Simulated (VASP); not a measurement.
# TiTeW3 (Pm-3m) in VASP: notebook, part 2 of 2

VASP 6.6.1.

## 4. Relaxation of cell and atoms, PBE

INCAR

```
SYSTEM = TiTeW3
PREC     = Accurate       ! precision mode
ENCUT    = 500            ! plane-wave cutoff, eV
EDIFF    = 1E-7           ! SCF threshold, eV
ISMEAR   = 0              ! smearing method
SIGMA    = 0.1            ! smearing width, eV
LREAL    = .False.        ! projectors in reciprocal space
LASPH    = .True.         ! aspherical terms in the spheres
NELM     = 120            ! most SCF steps
ALGO     = Normal         ! electronic algorithm
ISIF     = 3              ! what is computed and relaxed
LWAVE    = .False.        ! write WAVECAR
LCHARG   = .False.        ! write CHGCAR
GGA      = PE             ! functional
IBRION   = 2              ! ionic algorithm
NSW      = 90             ! ionic steps
EDIFFG   = -0.04          ! ionic threshold
GGA_COMPAT= .False.      
NELMIN   = 4
```

KPOINTS

```
Automatic mesh
0
Gamma
  4 4 4
  0 0 0
```

POSCAR

```
TiTeW3
1.0
    4.6872441800      0.0000000000      0.0000000000
    0.0000000000      4.6872441800      0.0000000000
    0.0000000000      0.0000000000      4.6872441800
Ti Te W
1 1 3
Direct
    0.0000000000      0.0000000000      0.0000000000
    0.5000000000      0.5000000000      0.5000000000
    0.0000000000      0.5000000000      0.5000000000
    0.5000000000      0.0000000000      0.5000000000
    0.5000000000      0.5000000000      0.0000000000
```

Potentials or basis: VASP PAW PBE potentials, release 64 (Ti_sv, Te, W_sv).

The run is started by

```console
cat potpaw_PBE.64/Ti_sv/POTCAR potpaw_PBE.64/Te/POTCAR potpaw_PBE.64/W_sv/POTCAR > POTCAR
mpirun -np 1 vasp_std > vasp.out
```

OUTCAR:

```text
SYSTEM = TiTeW3
   PREC = Accurate
   ENCUT = 500
   EDIFF = 1E-7
   ISMEAR = 0
   LREAL = .False.
   LASPH = .True.
   NELM = 120
   ISIF = 3
   GGA = PE
   IBRION = 2
   NSW = 90
   EDIFFG = -0.04
   NELMIN = 4

 ion  position               nearest neighbor table
   1  0.000  0.000  0.000-
   2  0.500  0.500  0.500-   3 2.34   4 2.34   5 2.34   5 2.34   4 2.34   3 2.34
   3  0.000  0.500  0.500-   2 2.34   2 2.34   5 3.31   5 3.31   4 3.31   4 3.31   4 3.31   5 3.31
                             5 3.31   4 3.31
   4  0.500  0.000  0.500-   2 2.34   2 2.34   5 3.31   5 3.31   3 3.31   3 3.31   5 3.31   5 3.31
                             3 3.31   3 3.31
   5  0.500  0.500  0.000-   2 2.34   2 2.34   4 3.31   3 3.31   3 3.31   4 3.31   4 3.31   4 3.31
                             3 3.31   3 3.31

  LATTYP: Found a simple cubic cell.
 ALAT       =     4.6872441800

  Lattice vectors:

 A1 = (   4.6872441800,   0.0000000000,   0.0000000000)
 A2 = (   0.0000000000,   4.6872441800,   0.0000000000)
 A3 = (   0.0000000000,   0.0000000000,   4.6872441800)

Analysis of symmetry for initial positions (statically):
=====================================================================
 Subroutine PRICEL returns:
 Original cell was already a primitive cell.

 Routine SETGRP: Setting up the symmetry group for a
 simple cubic supercell.

 Subroutine GETGRP returns: Found 48 space group operations
 (whereof 48 operations were pure point group operations)
 out of a pool of 48 trial point group operations.

The static configuration has the point symmetry O_h .

Analysis of symmetry for dynamics (positions and initial velocities):
=====================================================================
 Subroutine PRICEL returns:
 Original cell was already a primitive cell.

 Routine SETGRP: Setting up the symmetry group for a
 simple cubic supercell.

 Subroutine GETGRP returns: Found 48 space group operations
 (whereof 48 operations were pure point group operations)
 out of a pool of 48 trial point group operations.

The dynamic configuration has the point symmetry O_h .

 Subroutine INISYM returns: Found 48 space group operations
 (whereof 48 operations are pure point group operations),
 and found     1 'primitive' translations

----------------------------------------------------------------------------------------

                                     Primitive cell

  volume of cell :     102.9800

  direct lattice vectors                    reciprocal lattice vectors
     4.687244180  0.000000000  0.000000000     0.213344977  0.000000000  0.000000000
     0.000000000  4.687244180  0.000000000     0.000000000  0.213344977  0.000000000
     0.000000000  0.000000000  4.687244180     0.000000000  0.000000000  0.213344977

  length of vectors
     4.687244180  4.687244180  4.687244180     0.213344977  0.213344977  0.213344977

  position of ions in fractional coordinates (direct lattice)
     0.000000000  0.000000000  0.000000000
     0.500000000  0.500000000  0.500000000
     0.000000000  0.500000000  0.500000000
     0.500000000  0.000000000  0.500000000
     0.500000000  0.500000000  0.000000000

  ion indices of the primitive-cell ions
   primitive index   ion index
                 1           1
                 2           2
                 3           3
                 4           4
                 5           5

----------------------------------------------------------------------------------------

 KPOINTS: Automatic mesh

Automatic generation of k-mesh.
 Grid dimensions read from file:
 generate k-points for:    4    4    4

 Generating k-lattice:

  Cartesian coordinates                     Fractional coordinates (reciprocal lattice)
     0.053336244  0.000000000  0.000000000     0.250000000  0.000000000  0.000000000
     0.000000000  0.053336244  0.000000000     0.000000000  0.250000000  0.000000000
     0.000000000  0.000000000  0.053336244     0.000000000  0.000000000  0.250000000

  Length of vectors
     0.053336244  0.053336244  0.053336244

  Shift w.r.t. Gamma in fractional coordinates (k-lattice)
     0.000000000  0.000000000  0.000000000

 Subroutine IBZKPT returns following result:
 ===========================================

 Found     10 irreducible k-points:

 Following reciprocal coordinates:
            Coordinates               Weight
  0.000000  0.000000  0.000000      1.000000
  0.250000  0.000000  0.000000      6.000000
  0.500000  0.000000  0.000000      3.000000
  0.250000  0.250000  0.000000     12.000000
  0.500000  0.250000  0.000000     12.000000
  0.500000  0.500000  0.000000      3.000000
  0.250000  0.250000  0.250000      8.000000
  0.500000  0.250000  0.250000     12.000000
  0.500000  0.500000  0.250000      6.000000
  0.500000  0.500000  0.500000      1.000000
   k-points           NKPTS =     10   k-points in BZ     NKDIM =     10   number of bands    NBANDS=     36
   number of dos      NEDOS =    301   number of ions     NIONS =      5
   total plane-waves  NPLWV =  46656
   dimension x,y,z NGX =    36 NGY =   36 NGZ =   36
   dimension x,y,z NGXF=    72 NGYF=   72 NGZF=   72
   ions per type =               1   1   3
   NGX,Y,Z   is equivalent  to a cutoff of  12.77, 12.77, 12.77 a.u.
   NGXF,Y,Z  is equivalent  to a cutoff of  25.54, 25.54, 25.54 a.u.
 SYSTEM =  TiTeW3
   PREC   = accura    normal or accurate (medium, high low for compatibility)
   ISTART =      0    job   : 0-new  1-cont  2-samecut
   ICHARG =      2    charge: 1-file 2-atom 10-const
   ISPIN  =      1    spin polarized calculation?
   LNONCOLLINEAR =      F non collinear calculations
   LSORBIT =      F    spin-orbit coupling
   LASPH  =      T    aspherical Exc in radial PAW
   ENCUT  =  500.0 eV  36.75 Ry    6.06 a.u.   8.55  8.55  8.55*2*pi/ulx,y,z
   NELM   =    120;   NELMIN=  4; NELMDL= -5     # of ELM steps
   EDIFF  = 0.1E-06   stopping-criterion for ELM
   LREAL  =      F    real-space projection
   EDIFFG = -.4E-01   stopping-criterion for IOM
   NSW    =     90    number of steps for IOM
   IBRION =      2    ionic relax: 0-MD 1-quasi-New 2-CG
   NFREE  =      1    steps in history (QN), initial steepest desc. (CG)
   ISIF   =      3    stress and relaxation
   ISYM   =      2    0-nonsym 1-usesym 2-fastsym
   POTIM  = 0.5000    time-step for ionic-motion
   TEBEG  =    0.0;   TEEND  =   0.0 temperature during run
   PSTRESS=    0.0 pullay stress
   NELECT =      60.0000    total number of electrons
   NUPDOWN=      -1.0000    fix difference up-down
   EMIN   =  10.00;   EMAX   =-10.00  energy-range for DOS
   EFERMI =   0.00;   METHOD = LEGACY
   ISMEAR =     0;   SIGMA  =   0.10  broadening in eV -4-tet -1-fermi 0-gaus
   EFERMI_NEDOS =   21; number of points for ismear=-14 and -15
   IALGO  =     38    algorithm
   IMIX   =      4    mixing-type and parameters
     AMIX     =   0.40;   BMIX     =  1.00
     AMIX_MAG =   1.60;   BMIX_MAG =  1.00
  volume/ion in A,a.u.               =      20.60       138.99
  Fermi-wavevector in a.u.,A,eV,Ry     =   1.367333  2.583885 25.437451  1.869600
  Thomas-Fermi vector in A             =   2.493395
   LORBIT       =      0    0 simple, 1 ext, 2 COOP (PROOUT), +10 PAW based schemes
   GGA     = PE    functional components
   LHFCALC =     F    Hartree Fock is set to
   AEXX    =    0.0000 exact exchange contribution
   IVDW    =     0    specifies the selected vdW correction
   LEPSILON=     F    determine dielectric tensor
   LRPA    =     F    only Hartree local field effects (RPA)
 conjugate gradient relaxation of ions
 non-spin polarized calculation
 Gauss-broadening in eV      SIGMA  =   0.10
  energy-cutoff  :      500.00
  volume of cell :      102.98
 maximum number of plane-waves:      2624
 NGX is ok and might be reduce to    36
   NGX = 17   NGY = 17   NGZ = 17

--------------------------------------- Ionic step        1  -------------------------------------------

 number of electron      60.0000005 magnetization

 Free energy of the ion-electron system (eV)
  ---------------------------------------------------
  ext. energy  EPLUGINS =         0.00000000
  ---------------------------------------------------
  free energy    TOTEN  =       -37.60557288 eV

  energy without entropy =      -37.56335007  energy(sigma->0) =      -37.58446148

------------------------ aborting loop because EDIFF is reached ----------------------------------------

  FORCE on cell =-STRESS in cart. coord.  units (eV):
  Direction    XX          YY          ZZ          XY          YZ          ZX
  --------------------------------------------------------------------------------------
  -------------------------------------------------------------------------------------
  Total       10.9135748     10.9135748     10.9135748      0.0000000     -0.0000000      0.0000000
  in kB      169.7949918    169.7949918    169.7949918      0.0000000     -0.0000000      0.0000000
  external PRESSURE =     169.7949918 kB  Pullay stress =       0.0000000 kB
[... 102 lines left out ...]
  energy  without entropy=      -38.0770483450  energy(sigma->0) =      -38.09904409

--------------------------------------- Ionic step        4  -------------------------------------------

 number of electron      59.9999989 magnetization

 Free energy of the ion-electron system (eV)
  ---------------------------------------------------
  ext. energy  EPLUGINS =         0.00000000
  ---------------------------------------------------
  free energy    TOTEN  =       -38.12306848 eV

  energy without entropy =      -38.07921581  energy(sigma->0) =      -38.10114215

 E-fermi :   7.3543     XC(G=0): -11.0844

 val. band max:        7.3533847817   @ k =   0.5000   0.2500   0.0000
 cond. band min:       7.4331628582   @ k =   0.5000   0.5000   0.5000
 fundamental gap:      0.0797780765
 Fermi energy:         7.3543300603

 k-point     1 :       0.0000    0.0000    0.0000
  band No.  band energies     occupation
      1     -66.7443      2.00000
      2     -66.7336      2.00000
      3     -66.7336      2.00000
      4     -50.5069      2.00000
      5     -31.2055      2.00000
      6     -31.2055      2.00000
[... 411 lines left out ...]
  FREE ENERGIE OF THE ION-ELECTRON SYSTEM (eV)
  ---------------------------------------------------
  free  energy   TOTEN  =       -38.1230684803 eV

  energy  without entropy=      -38.0792158139  energy(sigma->0) =      -38.10114215

 reached required accuracy - stopping structural energy minimisation
```

Run time: 2.9 min. Hardware: 1 thread of Intel Xeon Platinum 8488C (Sapphire Rapids), shared host; peak memory 0.23 GiB.

What came out:

```yaml
Free_energy: -38.1231 eV
Relaxed_volume: 22.75 Å³/atom
Relaxed_cell: a = 4.846 Å, b = 4.846 Å, c = 4.846 Å, α = 90.00°, β = 90.00°, γ = 90.00°
Space_group_after_relaxing_to_0.1_Å: Pm-3m (No. 221)
Energy_gained_by_relaxing: 103.5 meV/atom
Ionic_steps: 4
Pressure_after_relaxing: -0.1 GPa
Band_gap_on_the_k_mesh: zero (bands 30 and 31 overlap by 0.76 eV)
```

The path:
| step | energy change (eV) | largest force (eV/Å) | pressure (GPa) | volume (Å³) |
| --- | --- | --- | --- | --- |
| 1 | 0.0000 | 0.0000 | 16.98 | 102.98 |
| 2 | 1.1503 | 0.0000 | -17.38 | 139.06 |
| 3 | -0.5155 | 0.0000 | -0.88 | 114.42 |
| 4 | -0.5175 | 0.0000 | -0.12 | 113.77 |

Final structure:
```
CELL_PARAMETERS angstrom
4.84557 0.00000 0.00000
0.00000 4.84557 0.00000
0.00000 0.00000 4.84557
ATOMIC_POSITIONS crystal
Ti 0.00000 0.00000 0.00000
Te 0.50000 0.50000 0.50000
W 0.00000 0.50000 0.50000
W 0.50000 0.00000 0.50000
W 0.50000 0.50000 0.00000
```

Levels at points of the mesh, in eV from the Fermi level:
```csv
k point,band 27,band 28,band 29,band 30,band 31,band 32,band 33,band 34
"(0.00, 0.00, 0.00)",-0.38,-0.38,-0.36,-0.36,-0.36,1.44,1.44,1.99
"(0.50, 0.00, 0.00)",-0.94,-0.33,-0.30,0.40,0.40,0.45,0.45,0.50
"(0.50, 0.50, 0.00)",-1.27,-0.83,-0.83,-0.27,0.08,0.39,0.73,0.77
"(0.50, 0.50, 0.50)",-0.95,-0.45,-0.45,-0.45,0.08,0.08,1.14,1.14
```

Caveat: spin-orbit coupling is left out, which moves the levels of the heavy elements.

## 5. Single point, PBE, collinear spin

This run uses another cell than the first one, of 22.72 Å³/atom.

INCAR

```
SYSTEM = TiTeW3
  ALGO = Normal
  EDIFF = 1E-6
  ENCUT = 500
  GGA = PE
  GGA_COMPAT = .FALSE.
  ISIF = 2
  ISMEAR = 0
  ISPIN = 2
  LASPH = .TRUE.
  LCHARG = .FALSE.
  LMAXMIX = 4
  LORBIT = 11
  LREAL = .FALSE.
  LWAVE = .FALSE.
  MAGMOM = 1 0 0 0 0
  NBANDS = 42
  NELM = 200
  PREC = Accurate
  SIGMA = 0.1
```

KPOINTS

```
k-points
0
G
  4 4 4
  0 0 0
```

Changes to POSCAR since step 4:

```diff
@@ -2,5 +2,5 @@
 1.0
-    4.6872441800      0.0000000000      0.0000000000
-    0.0000000000      4.6872441800      0.0000000000
-    0.0000000000      0.0000000000      4.6872441800
+    4.8432959626      0.0000000000      0.0000000000
+    0.0000000000      4.8432959626      0.0000000000
+    0.0000000000      0.0000000000      4.8432959626
 Ti Te W
```

Potentials or basis: VASP PAW PBE potentials, release 64 (Ti_sv, Te, W_sv).

The run is started by

```console
cat potpaw_PBE.64/Ti_sv/POTCAR potpaw_PBE.64/Te/POTCAR potpaw_PBE.64/W_sv/POTCAR > POTCAR
mpirun -np 1 vasp_std > vasp.out
```

OUTCAR:

```text
SYSTEM = TiTeW3
   EDIFF = 1E-6
   ENCUT = 500
   GGA = PE
   ISIF = 2
   ISMEAR = 0
   ISPIN = 2
   LASPH = .TRUE.
   LORBIT = 11
   LREAL = .FALSE.
   NELM = 200
   PREC = Accurate

 ion  position               nearest neighbor table
   1  0.000  0.000  0.000-
   2  0.500  0.500  0.500-   3 2.42   4 2.42   5 2.42   5 2.42   4 2.42   3 2.42
   3  0.000  0.500  0.500-   2 2.42   2 2.42   5 3.42   5 3.42   4 3.42   4 3.42   4 3.42   5 3.42
                             5 3.42   4 3.42
   4  0.500  0.000  0.500-   2 2.42   2 2.42   5 3.42   5 3.42   3 3.42   3 3.42   5 3.42   5 3.42
                             3 3.42   3 3.42
   5  0.500  0.500  0.000-   2 2.42   2 2.42   4 3.42   3 3.42   3 3.42   4 3.42   4 3.42   4 3.42
                             3 3.42   3 3.42

  LATTYP: Found a simple cubic cell.
 ALAT       =     4.8432959626

  Lattice vectors:

 A1 = (   4.8432959626,   0.0000000000,   0.0000000000)
 A2 = (   0.0000000000,   4.8432959626,   0.0000000000)
[... 1100 lines left out ...]
  --------------------------------------------------------------------------------------
  -------------------------------------------------------------------------------------
  Total        0.0596273      0.0596273      0.0596273     -0.0000000     -0.0000000      0.0000000
  in kB        0.8408778      0.8408778      0.8408778     -0.0000000     -0.0000000      0.0000000
  external PRESSURE =       0.8408778 kB  Pullay stress =       0.0000000 kB

 VOLUME and BASIS-vectors are now :
 -----------------------------------------------------------------------------
  energy-cutoff  :      500.00
  volume of cell :      113.61
      direct lattice vectors                 reciprocal lattice vectors
     4.843295963  0.000000000  0.000000000     0.206470967  0.000000000  0.000000000
     0.000000000  4.843295963  0.000000000     0.000000000  0.206470967  0.000000000
     0.000000000  0.000000000  4.843295963     0.000000000  0.000000000  0.206470967

 POSITION                                       TOTAL-FORCE (eV/Angst)
 -----------------------------------------------------------------------------------
      0.00000      0.00000      0.00000         0.000000      0.000000      0.000000
      2.42165      2.42165      2.42165         0.000000      0.000000      0.000000
      0.00000      2.42165      2.42165         0.000000      0.000000      0.000000
      2.42165      0.00000      2.42165         0.000000      0.000000      0.000000
      2.42165      2.42165      0.00000         0.000000      0.000000      0.000000
 -----------------------------------------------------------------------------------
    total drift:                                0.000000      0.000000      0.000000

  FREE ENERGIE OF THE ION-ELECTRON SYSTEM (eV)
  ---------------------------------------------------
  free  energy   TOTEN  =       -38.1276487939 eV

  energy  without entropy=      -38.0838378722  energy(sigma->0) =      -38.10574333

 total charge

# of ion       s       p       d       tot
------------------------------------------
    1        2.140   6.038   1.669   9.848
    2        1.348   2.287   0.374   4.009
    3        2.290   6.185   3.446  11.921
    4        2.290   6.185   3.446  11.921
    5        2.290   6.185   3.446  11.921
--------------------------------------------------
tot         10.357  26.881  12.381  49.619

 magnetization (x)

# of ion       s       p       d       tot
------------------------------------------
    1       -0.000  -0.000  -0.020  -0.020
    2        0.000   0.000   0.000   0.000
    3       -0.000  -0.000  -0.004  -0.004
    4       -0.000  -0.000  -0.004  -0.004
    5       -0.000  -0.000  -0.004  -0.004
--------------------------------------------------
tot         -0.000  -0.000  -0.031  -0.032
```

OSZICAR:

```text
N       E                     dE             d eps       ncg     rms          rms(c)
DAV:   1     0.744864168125E+03    0.74486E+03   -0.31756E+04  1688   0.148E+03
DAV:   2     0.727994757523E+01   -0.73758E+03   -0.71469E+03  1778   0.482E+02
DAV:   3    -0.404830187890E+02   -0.47763E+02   -0.44949E+02  2354   0.120E+02
DAV:   4    -0.427402492586E+02   -0.22572E+01   -0.22107E+01  2310   0.210E+01
DAV:   5    -0.427967298516E+02   -0.56481E-01   -0.56335E-01  2262   0.314E+00    0.303E+01
DAV:   6    -0.478446872956E+02   -0.50480E+01   -0.18658E+01  2450   0.226E+01    0.390E+01
DAV:   7    -0.405508548811E+02    0.72938E+01   -0.11557E+02  2158   0.390E+01    0.137E+01
DAV:   8    -0.390187643684E+02    0.15321E+01   -0.22966E+00  1950   0.638E+00    0.733E+00
DAV:   9    -0.382854655485E+02    0.73330E+00   -0.39960E-01  2342   0.318E+00    0.344E+00
DAV:  10    -0.381320181929E+02    0.15345E+00   -0.22020E-01  2406   0.227E+00    0.902E-01
DAV:  11    -0.381272056106E+02    0.48126E-02   -0.37131E-02  2012   0.776E-01    0.564E-01
DAV:  12    -0.381280558539E+02   -0.85024E-03   -0.35514E-03  2202   0.350E-01    0.352E-01
DAV:  13    -0.381282730653E+02   -0.21721E-03   -0.61513E-04  2112   0.148E-01    0.278E-01
DAV:  14    -0.381276477000E+02    0.62537E-03   -0.97890E-04  2180   0.150E-01    0.543E-02
DAV:  15    -0.381276471832E+02    0.51678E-06   -0.49265E-05  2346   0.293E-02    0.218E-02
DAV:  16    -0.381276497200E+02   -0.25368E-05   -0.91928E-06  1738   0.172E-02    0.139E-02
DAV:  17    -0.381276487939E+02    0.92605E-06   -0.32570E-06  1690   0.957E-03
   1 F= -.38127649E+02 E0= -.38105743E+02  d E =-.438109E-01  mag=    -0.0402
```

Wall time 60 s (1 thread of Intel Xeon Platinum 8488C (Sapphire Rapids), shared host); peak memory 0.28 GiB.

What came out:

```yaml
Free_energy: -38.1276 eV
Pressure: 0.1 GPa
Band_gap_on_the_k_mesh: zero (filled and empty bands overlap)
Net_moment: -0.04 μB per cell
Valence_electrons_inside_the_program's_atomic_spheres: Ti 9.85; Te 4.01; W 11.92
```

Caveat: spin-orbit coupling is left out, which moves the levels of the heavy elements.

## 6. Overview

| task | spin | cell | gap on the mesh (eV) | pressure (GPa) |
| --- | --- | --- | --- | --- |
| single point | off | a = 4.687 Å, 5 atoms | none | 16.9 |
| single point | off | a = 4.843 Å, 5 atoms | none | 0.1 |
| relaxation of cell and atoms | off | relaxed from a = 4.687 Å, 5 atoms | none | -0.1 |
| single point | collinear | a = 4.843 Å, 5 atoms | none | 0.1 |

Alike in all rows: level PBE; potentials or basis VASP PAW PBE potentials, release 64 (Ti_sv, Te, W_sv); k mesh 4 × 4 × 4; cutoff (eV) 500; smearing gaussian 0.1 eV.

Caveats: spin-orbit coupling is left out, which moves the levels of the heavy elements; the cell stands under pressure (at least some runs).

Total energies depend on the potentials used, so only differences within one code and one set of settings carry meaning.
